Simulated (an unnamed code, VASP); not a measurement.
# Two plane-wave programs on ZrSi2

```
Zr Si
1.0
     1.85300   -7.36750    0.00000
     1.85300    7.36750    0.00000
     0.00000    0.00000    3.67200
Zr Si
2 4
Direct
  0.89460 0.10540 0.25000
  0.10540 0.89460 0.75000
  0.55220 0.44780 0.25000
  0.44780 0.55220 0.75000
  0.24960 0.75040 0.25000
  0.75040 0.24960 0.75000
```

Alike in both runs: task single point; functional PBE; k mesh 6 × 6 × 6; occupations gaussian, width 0.1 eV; no spin polarisation.

|  | VASP | unnamed code |
| --- | --- | --- |
| version | VASP 6.6.1 | unnamed code |
| potentials or method | VASP PAW PBE potentials, release 64 (Zr_sv, Si) | scalar-relativistic, plane waves, PAW |
| plane-wave cutoff (eV) | 520 | 420 |
| valence electrons in the cell | 40 | 40 |

The unnamed code gave:

* gap on the k mesh at the Fermi level (eV): none
* pressure (GPa): 1.0
* traceless stress, the component that is largest in VASP (GPa): 0.28
* rms of the force components (eV/Å): 0.079

Task: Which values does VASP return?

Result: gap on the k mesh at the Fermi level (eV): none; pressure (GPa): 1.0; traceless stress, the component that is largest in VASP (GPa): 0.28; rms of the force components (eV/Å): 0.075.

Atom by atom the forces differ by 0.004 eV/Å (rms over components). A gap of «none» marks a metal or a gap that the smearing closes.

Time and hardware:

|  | VASP | unnamed code |
| --- | --- | --- |
| wall time | not given | 4.5 s |
| run on | 1 core | 1 thread |
| processor | Intel Xeon 6975P-C (Granite Rapids) | Intel Xeon 6975P-C (Granite Rapids) |
| launch command | `mpirun -np 1 vasp_std > vasp.out` | `dft run input.yaml --threads 1 --pin off --max-ram 2560MiB --backend cpu --events-out ev --progress --plain --runs-dir out` |

Each time is that of a single run on a shared host, so it is rough. A run may also have computed things that aren't shown. The unnamed code was a development build.
